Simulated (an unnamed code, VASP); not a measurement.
One calculation of W, two programs

```xyz
1
Lattice="-1.6245 1.6245 1.5299 1.6245 -1.6245 1.5299 1.6245 1.6245 -1.5299" Properties=species:S:1:pos:R:3 pbc="T T T"
W     0.0000    0.0000    0.0000
```

Change from the starting cell: strain +0.030 along x and y, -0.030 along z, atoms carried along.

Alike in both runs: task single point; functional PBEsol; k mesh 26 × 26 × 26; occupations gaussian, width 0.15 eV; no spin polarisation.

|  | VASP | unnamed code |
| --- | --- | --- |
| version | VASP 6.6.1 | unnamed code |
| potentials or method | VASP PAW PBE potentials, release 64 (W_sv) | scalar-relativistic, plane waves, PAW |
| plane-wave cutoff (eV) | 520 | 420 |
| valence electrons in the cell | 14 | 14 |

The unnamed code gave:

| Item | Value |
| --- | --- |
| gap on the k mesh at the Fermi level (eV) | none |
| pressure (GPa) | -8.2 |
| traceless stress, the component that is largest in VASP (GPa) | 12.81 |

Q: What did VASP give for the same quantities?

A: gap on the k mesh at the Fermi level (eV): none; pressure (GPa): -7.7; traceless stress, the component that is largest in VASP (GPa): 12.81.

VASP's potentials were made for PBE, not for PBEsol. A gap of «none» marks a metal or a gap that the smearing closes. With one functional, cell and mesh, what is left measures potentials, basis and numerics.

Spin-orbit coupling is off throughout.

Run times:

|  | VASP | unnamed code |
| --- | --- | --- |
| wall time | not given | 16 s |
| run on | 1 core | 2 threads |
| processor | Intel Xeon Platinum 8559C (Emerald Rapids) | Intel Xeon at 2.5 GHz (Skylake/Cascade Lake) |
| launch command | `mpirun -np 1 vasp_std > vasp.out` | `dft run input.yaml --threads 2 --pin off --max-ram 5120MiB --backend cpu --events-out ev --progress --plain --runs-dir out` |

Each time is that of a single run on a host shared with other jobs, which can slow it. A time includes anything else that the run computed. The unnamed code was a development build.
